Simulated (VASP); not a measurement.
# Li3Hf3Pb (R32) in VASP: relaxation of cell and atoms with PBE

Aim: the relaxation of cell and atoms of Li3Hf3Pb with PBE.

All numbers are computed with VASP 6.6.1; they aren't measurements. Logs are shortened: lines on timing, memory, paths and dates and some standing lists are left out, and cuts for length are marked.

## 1. The cell of the first run

The structure is trigonal, space group R32 (No. 155). The conventional cell has a = 5.425 Å, b = 5.425 Å, c = 16.224 Å, α = 90.00°, β = 90.00°, γ = 120.00°. Li (site symmetry 2) has 2 Pb at 2.58 to 2.85 Å and 4 Li at 2.72 Å and 6 Hf at 2.93 to 3.62 Å within 3.7 Å. Hf (site symmetry 2) has 6 Li at 2.93 to 3.62 Å and 6 Hf at 3.01 to 3.39 Å and 2 Pb at 3.21 Å within 3.9 Å. Within 3.4 Å of Pb (site symmetry 32) lie 6 Li at 2.58 to 2.85 Å and 6 Hf at 3.21 Å.

## 2. Relaxation of cell and atoms, PBE

Contents of INCAR:

```
SYSTEM = Li3Hf3Pb
PREC = Accurate
ENCUT = 600
EDIFF = 1E-6
ISMEAR = 0
SIGMA = 0.1
LREAL = .False.
LASPH = .True.
NELM = 100
ALGO = Fast
ISIF = 3
LWAVE = .False.
LCHARG = .False.
GGA = PE
IBRION = 2
NSW = 100
EDIFFG = -0.01
```

Contents of KPOINTS:

```
Automatic mesh
0
Gamma
  6 6 6
  0 0 0
```

Contents of POSCAR:

```
Li3Hf3Pb
1.0
    2.7123841207      1.5659957022      5.4080451267
   -2.7123841207      1.5659957022      5.4080451267
    0.0000000000     -3.1319914045      5.4080451267
Li Hf Pb
3 3 1
Direct
    0.4754170839      0.5245829161      0.0000000000
    0.0000000000      0.4754170839      0.5245829161
    0.5245829161      0.0000000000      0.4754170839
    0.5000000000      0.1389528516      0.8610471484
    0.1389528516      0.8610471484      0.5000000000
    0.8610471484      0.5000000000      0.1389528516
    0.0000000000      0.0000000000      0.0000000000
```

Potentials or basis: VASP PAW PBE potentials, release 64 (Li_sv, Hf_pv, Pb_d).

The run is started by

```sh
$ cat potpaw_PBE.64/Li_sv/POTCAR potpaw_PBE.64/Hf_pv/POTCAR potpaw_PBE.64/Pb_d/POTCAR > POTCAR
$ mpirun -np 1 vasp_std > vasp.out
```

OUTCAR:

```text
SYSTEM = Li3Hf3Pb
   PREC = Accurate
   ENCUT = 600
   EDIFF = 1E-6
   ISMEAR = 0
   LREAL = .False.
   LASPH = .True.
   NELM = 100
   ISIF = 3
   GGA = PE
   IBRION = 2
   NSW = 100
   EDIFFG = -0.01

 ion  position               nearest neighbor table
   1  0.475  0.525  0.000-   7 2.58   7 2.85   6 2.93   4 2.93
   2  0.000  0.475  0.525-   7 2.58   7 2.85   5 2.93   6 2.93
   3  0.525  0.000  0.475-   7 2.58   7 2.85   5 2.93   4 2.93
   4  0.500  0.139  0.861-   1 2.93   3 2.93   6 3.01   6 3.01   5 3.01   5 3.01   7 3.21   7 3.21
                             5 3.39   6 3.39
   5  0.139  0.861  0.500-   2 2.93   3 2.93   6 3.01   4 3.01   4 3.01   6 3.01   7 3.21   7 3.21
                             4 3.39   6 3.39
   6  0.861  0.500  0.139-   1 2.93   2 2.93   4 3.01   4 3.01   5 3.01   5 3.01   7 3.21   7 3.21
                             5 3.39   4 3.39
   7  0.000  0.000  0.000-   1 2.58   2 2.58   3 2.58   1 2.85   2 2.85   3 2.85   6 3.21   4 3.21
                             6 3.21   4 3.21   5 3.21   5 3.21

  LATTYP: Found a trigonal (rhomboedric) cell.
 ALAT       =     6.2495057605
 COS(alpha) =     0.6232606045

  Lattice vectors:

 A1 = (   2.7123841207,   1.5659957022,   5.4080451267)
 A2 = (  -2.7123841207,   1.5659957022,   5.4080451267)
 A3 = (   0.0000000000,  -3.1319914045,   5.4080451267)

Analysis of symmetry for initial positions (statically):
=====================================================================
 Subroutine PRICEL returns:
 Original cell was already a primitive cell.

 Routine SETGRP: Setting up the symmetry group for a
 trigonal (rhombohedral) supercell.

 Subroutine GETGRP returns: Found  6 space group operations
 (whereof  6 operations were pure point group operations)
 out of a pool of 12 trial point group operations.

The static configuration has the point symmetry D_3 .

Analysis of symmetry for dynamics (positions and initial velocities):
=====================================================================
 Subroutine PRICEL returns:
 Original cell was already a primitive cell.

 Routine SETGRP: Setting up the symmetry group for a
 trigonal (rhombohedral) supercell.

 Subroutine GETGRP returns: Found  6 space group operations
 (whereof  6 operations were pure point group operations)
 out of a pool of 12 trial point group operations.

The dynamic configuration has the point symmetry D_3 .

 Subroutine INISYM returns: Found  6 space group operations
 (whereof  6 operations are pure point group operations),
 and found     1 'primitive' translations

----------------------------------------------------------------------------------------

                                     Primitive cell

  volume of cell :     137.8267

  direct lattice vectors                    reciprocal lattice vectors
     2.712384121  1.565995702  5.408045127     0.184339672  0.106428559  0.061636567
    -2.712384121  1.565995702  5.408045127    -0.184339672  0.106428559  0.061636567
     0.000000000 -3.131991404  5.408045127     0.000000000 -0.212857119  0.061636567

  length of vectors
     6.249505760  6.249505760  6.249505760     0.221601488  0.221601488  0.221601488

  position of ions in fractional coordinates (direct lattice)
     0.475417084  0.524582916  1.000000000
     0.000000000  0.475417084  0.524582916
     0.524582916  0.000000000  0.475417084
     0.500000000  0.138952852  0.861047148
     0.138952852  0.861047148  0.500000000
     0.861047148  0.500000000  0.138952852
     0.000000000  0.000000000  0.000000000

  ion indices of the primitive-cell ions
   primitive index   ion index
                 1           1
                 2           2
                 3           3
                 4           4
                 5           5
                 6           6
                 7           7

----------------------------------------------------------------------------------------

 KPOINTS: Automatic mesh

Automatic generation of k-mesh.
 Grid dimensions read from file:
 generate k-points for:    6    6    6

 Generating k-lattice:

  Cartesian coordinates                     Fractional coordinates (reciprocal lattice)
     0.030723279  0.017738093  0.010272761     0.166666667  0.000000000  0.000000000
    -0.030723279  0.017738093  0.010272761     0.000000000  0.166666667  0.000000000
     0.000000000 -0.035476186  0.010272761     0.000000000  0.000000000  0.166666667

  Length of vectors
     0.036933581  0.036933581  0.036933581

  Shift w.r.t. Gamma in fractional coordinates (k-lattice)
     0.000000000  0.000000000  0.000000000

 Subroutine IBZKPT returns following result:
 ===========================================

 Found     32 irreducible k-points:

 Following reciprocal coordinates:
            Coordinates               Weight
  0.000000  0.000000  0.000000      1.000000
  0.166667 -0.000000  0.000000      6.000000
  0.333333 -0.000000  0.000000      6.000000
  0.500000 -0.000000  0.000000      3.000000
  0.166667  0.166667  0.000000      6.000000
  0.333333  0.166667  0.000000     12.000000
[... 16 lines left out ...]
  0.500000  0.500000  0.166667      6.000000
 -0.333333  0.500000  0.166667     12.000000
 [... further k-points ...]
   k-points           NKPTS =     32   k-points in BZ     NKDIM =     32   number of bands    NBANDS=     31
   number of dos      NEDOS =    301   number of ions     NIONS =      7
   total plane-waves  NPLWV = 125000
   dimension x,y,z NGX =    50 NGY =   50 NGZ =   50
   dimension x,y,z NGXF=   100 NGYF=  100 NGZF=  100
   ions per type =               3   3   1
   NGX,Y,Z   is equivalent  to a cutoff of  13.30, 13.30, 13.30 a.u.
   NGXF,Y,Z  is equivalent  to a cutoff of  26.60, 26.60, 26.60 a.u.
 SYSTEM =  Li3Hf3Pb
   PREC   = accura    normal or accurate (medium, high low for compatibility)
   ISTART =      0    job   : 0-new  1-cont  2-samecut
   ICHARG =      2    charge: 1-file 2-atom 10-const
   ISPIN  =      1    spin polarized calculation?
   LNONCOLLINEAR =      F non collinear calculations
   LSORBIT =      F    spin-orbit coupling
   LASPH  =      T    aspherical Exc in radial PAW
   ENCUT  =  600.0 eV  44.10 Ry    6.64 a.u.  12.48 12.48 12.48*2*pi/ulx,y,z
   NELM   =    100;   NELMIN=  2; NELMDL= -5     # of ELM steps
   EDIFF  = 0.1E-05   stopping-criterion for ELM
   LREAL  =      F    real-space projection
   EDIFFG = -.1E-01   stopping-criterion for IOM
   NSW    =    100    number of steps for IOM
   IBRION =      2    ionic relax: 0-MD 1-quasi-New 2-CG
   NFREE  =      1    steps in history (QN), initial steepest desc. (CG)
   ISIF   =      3    stress and relaxation
   ISYM   =      2    0-nonsym 1-usesym 2-fastsym
   POTIM  = 0.5000    time-step for ionic-motion
   TEBEG  =    0.0;   TEEND  =   0.0 temperature during run
   PSTRESS=    0.0 pullay stress
   NELECT =      53.0000    total number of electrons
   NUPDOWN=      -1.0000    fix difference up-down
   EMIN   =  10.00;   EMAX   =-10.00  energy-range for DOS
   EFERMI =   0.00;   METHOD = LEGACY
   ISMEAR =     0;   SIGMA  =   0.10  broadening in eV -4-tet -1-fermi 0-gaus
   EFERMI_NEDOS =   21; number of points for ismear=-14 and -15
   IALGO  =     68    algorithm
   IMIX   =      4    mixing-type and parameters
     AMIX     =   0.40;   BMIX     =  1.00
     AMIX_MAG =   1.60;   BMIX_MAG =  1.00
  volume/ion in A,a.u.               =      19.69       132.87
  Fermi-wavevector in a.u.,A,eV,Ry     =   1.190481  2.249682 19.282778  1.417244
  Thomas-Fermi vector in A             =   2.326564
   LORBIT       =      0    0 simple, 1 ext, 2 COOP (PROOUT), +10 PAW based schemes
   GGA     = PE    functional components
   LHFCALC =     F    Hartree Fock is set to
   AEXX    =    0.0000 exact exchange contribution
   IVDW    =     0    specifies the selected vdW correction
   LEPSILON=     F    determine dielectric tensor
   LRPA    =     F    only Hartree local field effects (RPA)
 conjugate gradient relaxation of ions
 non-spin polarized calculation
 RMM-DIIS sequential band-by-band and
 Gauss-broadening in eV      SIGMA  =   0.10
  energy-cutoff  :      600.00
  volume of cell :      137.83
 maximum number of plane-waves:      4629
 NGX is ok and might be reduce to    50

--------------------------------------- Ionic step        1  -------------------------------------------

 number of electron      53.0000004 magnetization

 Free energy of the ion-electron system (eV)
  ---------------------------------------------------
  ext. energy  EPLUGINS =         0.00000000
  ---------------------------------------------------
  free energy    TOTEN  =       -38.04430168 eV

  energy without entropy =      -38.01901095  energy(sigma->0) =      -38.03165632

------------------------ aborting loop because EDIFF is reached ----------------------------------------

  FORCE on cell =-STRESS in cart. coord.  units (eV):
  Direction    XX          YY          ZZ          XY          YZ          ZX
  --------------------------------------------------------------------------------------
  -------------------------------------------------------------------------------------
  Total       -0.0895087     -0.0895087     -0.0816452      0.0000000      0.0000000      0.0000000
  in kB       -1.0405006     -1.0405006     -0.9490911      0.0000000      0.0000000      0.0000000
  external PRESSURE =      -1.0100308 kB  Pullay stress =       0.0000000 kB
[... 190 lines left out ...]
  energy  without entropy=      -38.0229618881  energy(sigma->0) =      -38.03510039

--------------------------------------- Ionic step        6  -------------------------------------------

 number of electron      53.0000003 magnetization

 Free energy of the ion-electron system (eV)
  ---------------------------------------------------
  ext. energy  EPLUGINS =         0.00000000
  ---------------------------------------------------
  free energy    TOTEN  =       -38.04797199 eV

  energy without entropy =      -38.02389938  energy(sigma->0) =      -38.03593568

 E-fermi :   4.4839     XC(G=0): -10.1428

 val. band max:        4.4727675755   @ k =   0.1667   0.1667   0.1667
 cond. band min:       4.4893827635   @ k =   0.1667  -0.0000   0.0000
 fundamental gap:      0.0166151880
 Fermi energy:         4.4838974231

 k-point     1 :       0.0000    0.0000    0.0000
  band No.  band energies     occupation
      1     -41.4285      2.00000
      2     -41.3938      2.00000
      3     -41.3938      2.00000
      4     -26.4844      2.00000
      5     -26.3807      2.00000
      6     -26.3483      2.00000
[... 805 lines left out ...]
     30       5.8605      0.00000
     31       6.4916      0.00000

 [... further k-points ...]
[... 5 lines left out ...]
  --------------------------------------------------------------------------------------
  -------------------------------------------------------------------------------------
  Total       -0.0576188     -0.0576188      0.0415227      0.0000000     -0.0000000      0.0000000
  in kB       -0.6724691     -0.6724691      0.4846112      0.0000000     -0.0000000      0.0000000
  external PRESSURE =      -0.2867757 kB  Pullay stress =       0.0000000 kB
[... 22 lines left out ...]
  FREE ENERGIE OF THE ION-ELECTRON SYSTEM (eV)
  ---------------------------------------------------
  free  energy   TOTEN  =       -38.0479719868 eV

  energy  without entropy=      -38.0238993756  energy(sigma->0) =      -38.03593568

 reached required accuracy - stopping structural energy minimisation
```

Wall time 36 min (1 thread of AMD EPYC 9R45 (Zen 5), shared host); peak memory 0.44 GiB.

What came out:

```yaml
Free_energy: -38.0480 eV
Relaxed_volume: 19.61 Å³/atom
Relaxed_cell: a = 6.247 Å, b = 6.247 Å, c = 6.247 Å, α = 51.35°, β = 51.35°, γ = 51.35°
Space_group_after_relaxing_to_0.1_Å: R32 (No. 155)
Energy_gained_by_relaxing: 0.5 meV/atom
Ionic_steps: 6
Pressure_after_relaxing: 0.0 GPa
Band_gap_on_the_k_mesh: zero (an odd number of electrons rules out a gap without spin polarisation)
```

Forces on the atoms (eV/Å):
```
Li   0.002  0.000  0.000
Li  -0.001  0.002  0.000
Li  -0.001 -0.002  0.000
Hf   0.001 -0.001  0.000
Hf  -0.001  0.000  0.000
Hf   0.001  0.001  0.000
Pb   0.000  0.000  0.000
```

Stress tensor (GPa, compression positive):
```
-0.07  0.00  0.00
 0.00 -0.07  0.00
 0.00  0.00  0.05
```

The path:
```tsv
step	energy change (eV)	largest force (eV/Å)	pressure (GPa)	volume (Å³)
1	0.0000	0.0908	-0.10	137.83
2	-0.0012	0.0736	-0.02	137.58
3	-0.0024	0.0513	0.09	137.23
4	-0.0027	0.0073	0.33	136.53
5	-0.0029	0.0280	0.21	136.82
6	-0.0037	0.0023	-0.03	137.28
```

Final structure:
```
CELL_PARAMETERS angstrom
2.70664 1.56268 5.40941
-2.70664 1.56268 5.40941
0.00000 -3.12536 5.40941
ATOMIC_POSITIONS crystal
Li 0.47630 0.52370 0.00000
Li 0.00000 0.47630 0.52370
Li 0.52370 0.00000 0.47630
Hf 0.50000 0.14330 0.85670
Hf 0.14330 0.85670 0.50000
Hf 0.85670 0.50000 0.14330
Pb 0.00000 0.00000 0.00000
```

Levels at points of the mesh, in eV from the Fermi level:
```
           k point  band 24  band 25  band 26  band 27  band 28  band 29  band 30  band 31
(0.00, 0.00, 0.00)    -0.48    -0.09    -0.09    -0.09    -0.07     0.42     0.42     1.68
(0.50, 0.00, 0.00)    -1.02    -0.55    -0.53    -0.35     0.33     0.88     1.10     2.22
(0.50, 0.50, 0.00)    -1.43    -0.70    -0.49    -0.14     0.45     0.70     1.87     1.96
(0.50, 0.50, 0.50)    -0.66    -0.64    -0.03    -0.03     0.20     0.20     0.73     1.68
```

Caveat: the cutoff is under 1.25 times the usual one of these potentials, so pressure, stress and relaxed cells hold a basis-set (Pulay) error; spin-orbit coupling is left out, which moves the levels of the heavy elements.
